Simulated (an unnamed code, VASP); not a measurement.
# WSeS: VASP beside the unnamed code

```
S W Se
1.0
     3.13074    0.00000    0.00000
    -1.56537    2.71130    0.00000
     0.00000    0.00000   24.54000
S W Se
1 1 1
Direct
  0.33333 0.66667 0.55611
  0.66667 0.33333 0.61967
  0.33333 0.66667 0.69029
```

Alike in both runs: task single point; functional PBEsol; dispersion D4; k mesh 12 × 12 × 1; occupations gaussian, width 0.04 eV; no spin polarisation.

|  | VASP | unnamed code |
| --- | --- | --- |
| version | VASP 6.6.1 | unnamed code |
| potentials or method | VASP PAW PBE potentials, release 64 (S, W_sv, Se), cutoff 400 eV | scalar-relativistic, plane waves, PAW |
| valence electrons in the cell | 26 | 36 |

The unnamed code gave:

| Property | Result |
| --- | --- |
| gap on the k mesh at the Fermi level (eV) | 1.70 |
| least direct gap on the mesh (eV) | 2.19 |
| rms of the force components (eV/Å) | 0.006 |

Q: What did VASP give for the same quantities?

A: gap on the k mesh at the Fermi level (eV): 1.71; least direct gap on the mesh (eV): 2.19; rms of the force components (eV/Å): 0.032.

VASP's potentials were made for PBE, not for PBEsol, and the unnamed code warns of the same on its side. Atom by atom the forces differ by 0.027 eV/Å (rms over components). VASP's potentials hold 26 valence electrons a cell and the unnamed code's 36, so a difference there can come from the potentials and not from the codes.

Spin-orbit coupling is off throughout.

Cost of the runs:

|  | VASP | unnamed code |
| --- | --- | --- |
| wall time | not given | 6 s |
| run on | 1 core | 2 threads |
| processor | AMD EPYC 7R13 | Arm Neoverse V2 |
| launch command | `mpirun -np 1 vasp_std > vasp.out` | `dft run input.yaml --threads 2 --pin off --max-ram 5120MiB --backend cpu --events-out ev --progress --plain --runs-dir out` |

Each run was timed once on a shared host, so it is rough. A run may also have computed things that aren't shown. The unnamed code was a development build.
